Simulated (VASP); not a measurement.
# MoS2 in VASP: single point with PBEsol+D3(BJ)

Aim: the single point of MoS2 with PBEsol+D3(BJ).

Program: VASP 6.6.1. These are calculated values, not measurements. Logs are shortened: lines on timing, memory, paths and dates and some standing lists are left out, and cuts for length are marked.

**1. The cell of the first run**

The cell holds a slab with vacuum, 3 atoms: a = 3.191 Å, b = 3.191 Å, c = 25.920 Å, α = 90.00°, β = 90.00°, γ = 120.00°.

**2. Single point, PBEsol+D3(BJ)**

The input, INCAR:

```
SYSTEM = MoS2
ALGO     = Normal         ! electronic algorithm
DIPOL    = 0.5 0.5 0.352
EDIFF    = 1E-6           ! SCF threshold, eV
ENCUT    = 400            ! plane-wave cutoff, eV
GGA      = PS             ! functional
GGA_COMPAT= .False.      
IDIPOL   = 3            
ISIF     = 2              ! what is computed and relaxed
ISMEAR   = 0              ! smearing method
IVDW     = 12             ! dispersion correction
LASPH    = .True.         ! aspherical terms in the spheres
LCHARG   = .True.         ! write CHGCAR
LDIPOL   = .True.       
LELF     = .True.         ! ELF
LREAL    = .False.        ! projectors in reciprocal space
LVACPOTAV= .True.       
LVHAR    = .True.       
LWAVE    = .False.        ! write WAVECAR
NBANDS   = 20             ! bands
NELM     = 120            ! most SCF steps
NELMDL   = -8           
PREC     = Accurate       ! precision mode
SIGMA    = 0.04           ! smearing width, eV
```

The input, KPOINTS:

```
k-points
0
Gamma
  12 12 1
  0 0 0
```

The input, POSCAR:

```
MoS2
1.0
    3.1908400719      0.0000000000      0.0000000000
   -1.5954200360      2.7633485617      0.0000000000
    0.0000000000      0.0000000000     25.9200000000
S Mo
2 1
Direct
    0.6666666667      0.3333333333      0.2924392737
    0.6666666667      0.3333333333      0.4110250790
    0.3333333333      0.6666666667      0.3517932091
```

Potentials or basis: VASP PAW PBE potentials, release 64 (S, Mo_sv).

On the command line:

```console
$ cat potpaw_PBE.64/S/POTCAR potpaw_PBE.64/Mo_sv/POTCAR > POTCAR
$ mpirun -np 1 vasp_std > vasp.out
```

OUTCAR:

```text
SYSTEM = MoS2
   EDIFF = 1E-6
   ENCUT = 400
   GGA = PS
   ISIF = 2
   ISMEAR = 0
   IVDW = 12
   LASPH = .True.
   LREAL = .False.
   NELM = 120
   NELMDL = -8
   PREC = Accurate
 IVDW          = 12

 ion  position               nearest neighbor table
   1  0.667  0.333  0.292-   3 2.40   3 2.40   3 2.40
   2  0.667  0.333  0.411-   3 2.40   3 2.40   3 2.40
   3  0.333  0.667  0.352-   2 2.40   2 2.40   2 2.40   1 2.40   1 2.40   1 2.40

  LATTYP: Found a hexagonal cell.
 ALAT       =     3.1908400719
 C/A-ratio  =     8.1232526281

  Lattice vectors:

 A1 = (   3.1908400719,   0.0000000000,   0.0000000000)
 A2 = (  -1.5954200360,   2.7633485617,   0.0000000000)
 A3 = (   0.0000000000,   0.0000000000,  25.9200000000)

Analysis of symmetry for initial positions (statically):
=====================================================================
 Subroutine PRICEL returns:
 Original cell was already a primitive cell.

 Routine SETGRP: Setting up the symmetry group for a
 hexagonal supercell.

 Subroutine GETGRP returns: Found  6 space group operations
 (whereof  6 operations were pure point group operations)
 out of a pool of 24 trial point group operations.

The static configuration has the point symmetry C_3v.

Analysis of symmetry for dynamics (positions and initial velocities):
=====================================================================
 Subroutine PRICEL returns:
 Original cell was already a primitive cell.

 Routine SETGRP: Setting up the symmetry group for a
 hexagonal supercell.

 Subroutine GETGRP returns: Found  6 space group operations
 (whereof  6 operations were pure point group operations)
 out of a pool of 24 trial point group operations.

The dynamic configuration has the point symmetry C_3v.

 Subroutine INISYM returns: Found  6 space group operations
 (whereof  6 operations are pure point group operations),
 and found     1 'primitive' translations

----------------------------------------------------------------------------------------

                                     Primitive cell

  volume of cell :     228.5471

  direct lattice vectors                    reciprocal lattice vectors
     3.190840072  0.000000000  0.000000000     0.313397092  0.180939896  0.000000000
    -1.595420036  2.763348562  0.000000000     0.000000000  0.361879791  0.000000000
     0.000000000  0.000000000 25.920000000     0.000000000  0.000000000  0.038580247

  length of vectors
     3.190840072  3.190840072 25.920000000     0.361879791  0.361879791  0.038580247

  position of ions in fractional coordinates (direct lattice)
     0.666666667  0.333333333  0.292439274
     0.666666667  0.333333333  0.411025079
     0.333333333  0.666666667  0.351793209

  ion indices of the primitive-cell ions
   primitive index   ion index
                 1           1
                 2           2
                 3           3

----------------------------------------------------------------------------------------

 KPOINTS: k-points

Automatic generation of k-mesh.
 Grid dimensions read from file:
 generate k-points for:   12   12    1

 Generating k-lattice:

  Cartesian coordinates                     Fractional coordinates (reciprocal lattice)
     0.026116424  0.015078325  0.000000000     0.083333333  0.000000000  0.000000000
     0.000000000  0.030156649  0.000000000     0.000000000  0.083333333  0.000000000
     0.000000000  0.000000000  0.038580247     0.000000000  0.000000000  1.000000000

  Length of vectors
     0.030156649  0.030156649  0.038580247

  Shift w.r.t. Gamma in fractional coordinates (k-lattice)
     0.000000000  0.000000000  0.000000000

 Subroutine IBZKPT returns following result:
 ===========================================

 Found     19 irreducible k-points:

 Following reciprocal coordinates:
            Coordinates               Weight
  0.000000  0.000000  0.000000      1.000000
  0.083333  0.000000  0.000000      6.000000
  0.166667  0.000000  0.000000      6.000000
  0.250000  0.000000  0.000000      6.000000
  0.333333  0.000000  0.000000      6.000000
  0.416667  0.000000  0.000000      6.000000
[... 11 lines left out ...]
  0.333333  0.250000  0.000000     12.000000
  0.333333  0.333333  0.000000      2.000000
   k-points           NKPTS =     19   k-points in BZ     NKDIM =     19   number of bands    NBANDS=     20
   number of dos      NEDOS =    301   number of ions     NIONS =      3
   total plane-waves  NPLWV = 103680
   dimension x,y,z NGX =    24 NGY =   24 NGZ =  180
   dimension x,y,z NGXF=    48 NGYF=   48 NGZF=  360
   ions per type =               2   1
   NGX,Y,Z   is equivalent  to a cutoff of  12.50, 12.50, 11.54 a.u.
   NGXF,Y,Z  is equivalent  to a cutoff of  25.01, 25.01, 23.09 a.u.
 SYSTEM =  MoS2
   PREC   = accura    normal or accurate (medium, high low for compatibility)
   ISTART =      0    job   : 0-new  1-cont  2-samecut
   ICHARG =      2    charge: 1-file 2-atom 10-const
   ISPIN  =      1    spin polarized calculation?
   LNONCOLLINEAR =      F non collinear calculations
   LSORBIT =      F    spin-orbit coupling
   LASPH  =      T    aspherical Exc in radial PAW
   ENCUT  =  400.0 eV  29.40 Ry    5.42 a.u.   5.20  5.20 42.27*2*pi/ulx,y,z
   NELM   =    120;   NELMIN=  2; NELMDL= -8     # of ELM steps
   EDIFF  = 0.1E-05   stopping-criterion for ELM
   LREAL  =      F    real-space projection
   EDIFFG = 0.1E-04   stopping-criterion for IOM
   NSW    =      0    number of steps for IOM
   IBRION =     -1    ionic relax: 0-MD 1-quasi-New 2-CG
   NFREE  =      0    steps in history (QN), initial steepest desc. (CG)
   ISIF   =      2    stress and relaxation
   ISYM   =      2    0-nonsym 1-usesym 2-fastsym
   POTIM  = 0.5000    time-step for ionic-motion
   TEBEG  =    0.0;   TEEND  =   0.0 temperature during run
   PSTRESS=    0.0 pullay stress
   NELECT =      26.0000    total number of electrons
   NUPDOWN=      -1.0000    fix difference up-down
   EMIN   =  10.00;   EMAX   =-10.00  energy-range for DOS
   EFERMI =   0.00;   METHOD = LEGACY
   ISMEAR =     0;   SIGMA  =   0.04  broadening in eV -4-tet -1-fermi 0-gaus
   EFERMI_NEDOS =   21; number of points for ismear=-14 and -15
   IALGO  =     38    algorithm
   IMIX   =      4    mixing-type and parameters
     AMIX     =   0.40;   BMIX     =  1.00
     AMIX_MAG =   1.60;   BMIX_MAG =  1.00
  volume/ion in A,a.u.               =      76.18       514.10
  Fermi-wavevector in a.u.,A,eV,Ry     =   0.793245  1.499016  8.561299  0.629238
  Thomas-Fermi vector in A             =   1.899143
   LORBIT       =      0    0 simple, 1 ext, 2 COOP (PROOUT), +10 PAW based schemes
   GGA     = PS    functional components
   LHFCALC =     F    Hartree Fock is set to
   AEXX    =    0.0000 exact exchange contribution
   IVDW    =    12    specifies the selected vdW correction
   LEPSILON=     F    determine dielectric tensor
   LRPA    =     F    only Hartree local field effects (RPA)
 non-spin polarized calculation
 Gauss-broadening in eV      SIGMA  =   0.04
  energy-cutoff  :      400.00
  volume of cell :      228.55
 maximum number of plane-waves:      4188
 NGX is ok and might be reduce to    24
   NGX = 11   NGY = 11   NGZ = 85

 dipolmoment           0.000000      0.000000     -0.000001 electrons x Angstroem

 number of electron      25.9999999 magnetization

 dipolmoment           0.000000      0.000000      0.000132 electrons x Angstroem

 Free energy of the ion-electron system (eV)
  ---------------------------------------------------
  ext. energy  EPLUGINS =         0.00000000
  ---------------------------------------------------
  free energy    TOTEN  =       -23.40007841 eV

  energy without entropy =      -23.40007841  energy(sigma->0) =      -23.40007841

 E-fermi :  -2.6854     XC(G=0):  -2.9515

 val. band max:       -2.8894419423   @ k =   0.0000   0.0000   0.0000
 cond. band min:      -1.4272543632   @ k =   0.3333   0.3333   0.0000
 fundamental gap:      1.4621875790
 Fermi energy:        -2.6853934178

 k-point     1 :       0.0000    0.0000    0.0000
  band No.  band energies     occupation
      1     -63.7482      2.00000
      2     -37.9298      2.00000
      3     -37.7298      2.00000
      4     -37.7298      2.00000
      5     -17.1122      2.00000
      6     -15.7082      2.00000
[... 12 lines left out ...]
     19       2.7126      0.00000
     20       3.0445      0.00000

 k-point     2 :       0.0833    0.0000    0.0000
  band No.  band energies     occupation
      1     -63.7457      2.00000
      2     -37.9248      2.00000
      3     -37.7554      2.00000
      4     -37.7356      2.00000
      5     -17.0090      2.00000
      6     -15.6686      2.00000
[... 12 lines left out ...]
     19       2.8473      0.00000
     20       3.2563      0.00000

 k-point     3 :       0.1667    0.0000    0.0000
  band No.  band energies     occupation
      1     -63.7389      2.00000
      2     -37.9110      2.00000
      3     -37.8250      2.00000
      4     -37.7514      2.00000
      5     -16.7160      2.00000
      6     -15.5564      2.00000
[... 12 lines left out ...]
     19       3.2405      0.00000
     20       3.6833      0.00000

 k-point     4 :       0.2500    0.0000    0.0000
  band No.  band energies     occupation
      1     -63.7296      2.00000
      2     -37.9188      2.00000
      3     -37.8922      2.00000
      4     -37.7731      2.00000
      5     -16.2837      2.00000
      6     -15.3920      2.00000
[... 12 lines left out ...]
     19       3.8578      0.00000
     20       4.3395      0.00000

 k-point     5 :       0.3333    0.0000    0.0000
  band No.  band energies     occupation
      1     -63.7203      2.00000
      2     -38.0112      2.00000
      3     -37.8733      2.00000
      4     -37.7947      2.00000
      5     -15.8008      2.00000
      6     -15.2120      2.00000
[... 12 lines left out ...]
     19       4.5487      0.00000
     20       4.9256      0.00000

 k-point     6 :       0.4167    0.0000    0.0000
  band No.  band energies     occupation
      1     -63.7135      2.00000
      2     -38.0780      2.00000
      3     -37.8595      2.00000
      4     -37.8104      2.00000
      5     -15.4014      2.00000
      6     -15.0680      2.00000
[... 12 lines left out ...]
     19       4.8240      0.00000
     20       5.0363      0.00000

 k-point     7 :       0.5000    0.0000    0.0000
  band No.  band energies     occupation
      1     -63.7110      2.00000
      2     -38.1022      2.00000
      3     -37.8544      2.00000
      4     -37.8162      2.00000
      5     -15.2419      2.00000
      6     -15.0122      2.00000
[... 12 lines left out ...]
     19       4.9075      0.00000
     20       5.3195      0.00000
[... 162 lines left out ...]
 k-point    15 :       0.3333    0.1667    0.0000
  band No.  band energies     occupation
      1     -63.7110      2.00000
      2     -38.0559      2.00000
      3     -37.8642      2.00000
      4     -37.8545      2.00000
      5     -15.2614      2.00000
      6     -14.9940      2.00000
[... 12 lines left out ...]
     19       5.6885      0.00000
     20       5.7006      0.00000

 k-point    16 :       0.4167    0.1667    0.0000
  band No.  band energies     occupation
      1     -63.7089      2.00000
      2     -38.0720      2.00000
      3     -37.8742      2.00000
      4     -37.8501      2.00000
      5     -15.1223      2.00000
      6     -14.9402      2.00000
[... 12 lines left out ...]
     19       6.1788      0.00000
     20       6.2079      0.00000

 k-point    17 :       0.2500    0.2500    0.0000
  band No.  band energies     occupation
      1     -63.7110      2.00000
      2     -38.0340      2.00000
      3     -37.8865      2.00000
      4     -37.8544      2.00000
      5     -15.2678      2.00000
      6     -14.9879      2.00000
[... 12 lines left out ...]
     19       5.3921      0.00000
     20       5.7224      0.00000

 k-point    18 :       0.3333    0.2500    0.0000
  band No.  band energies     occupation
      1     -63.7076      2.00000
      2     -38.0388      2.00000
      3     -37.9235      2.00000
      4     -37.8475      2.00000
      5     -15.0532      2.00000
      6     -14.8962      2.00000
[... 12 lines left out ...]
     19       5.2352      0.00000
     20       6.3379      0.00000

 k-point    19 :       0.3333    0.3333    0.0000
  band No.  band energies     occupation
      1     -63.7064      2.00000
      2     -38.0118      2.00000
      3     -37.9659      2.00000
      4     -37.8450      2.00000
      5     -14.9759      2.00000
      6     -14.8573      2.00000
[... 12 lines left out ...]
     19       4.6783      0.00000
     20       6.6344      0.00000

------------------------ aborting loop because EDIFF is reached ----------------------------------------

 Edisp (eV)   -0.71714

 E8    (eV) :    -0.4702

  FORCE on cell =-STRESS in cart. coord.  units (eV):
  Direction    XX          YY          ZZ          XY          YZ          ZX
  --------------------------------------------------------------------------------------
  -------------------------------------------------------------------------------------
  Total      -2.17945    -2.17945     0.01225     0.00000     0.00000     0.00000
  in kB     -15.27852   -15.27852     0.08587     0.00000     0.00000     0.00000
  external pressure =      -10.16 kB  Pullay stress =        0.00 kB

 VOLUME and BASIS-vectors are now :
 -----------------------------------------------------------------------------
  energy-cutoff  :      400.00
  volume of cell :      228.55
      direct lattice vectors                 reciprocal lattice vectors
     3.190840072  0.000000000  0.000000000     0.313397092  0.180939896  0.000000000
    -1.595420036  2.763348562  0.000000000     0.000000000  0.361879791  0.000000000
     0.000000000  0.000000000 25.920000000     0.000000000  0.000000000  0.038580247

 POSITION                                       TOTAL-FORCE (eV/Angst)
 -----------------------------------------------------------------------------------
      1.59542      0.92112      7.58003        -0.000000     -0.000000     -0.016531
      1.59542      0.92112     10.65377        -0.000000      0.000000      0.065461
     -0.00000      1.84223      9.11848         0.000000      0.000000     -0.048930
 -----------------------------------------------------------------------------------
    total drift:                                0.000000     -0.000000      0.000064

  FREE ENERGIE OF THE ION-ELECTRON SYSTEM (eV)
  ---------------------------------------------------
  free  energy   TOTEN  =       -24.1172155938 eV

  energy  without entropy=      -24.1172155938  energy(sigma->0) =      -24.11721559

 vacuum level on the upper side and lower side of the slab         2.988         2.986
```

Wall time 2.9 min (1 thread of Intel Xeon 8259CL, shared host); peak memory 0.31 GiB.

Results:

```
Free energy                : -24.1172 eV
Largest force              : 0.065 eV/Å
Band gap on the k mesh     : 1.46 eV (least direct gap 1.62 eV)
Dispersion energy per atom : -0.239 eV
```

Forces in eV/Å, atoms in the order of the input:
```
S    0.000  0.000 -0.017
S    0.000  0.000  0.065
Mo   0.000  0.000 -0.049
```

Caveat: the PAW data sets were made with another functional, which shifts forces and pressure a little.
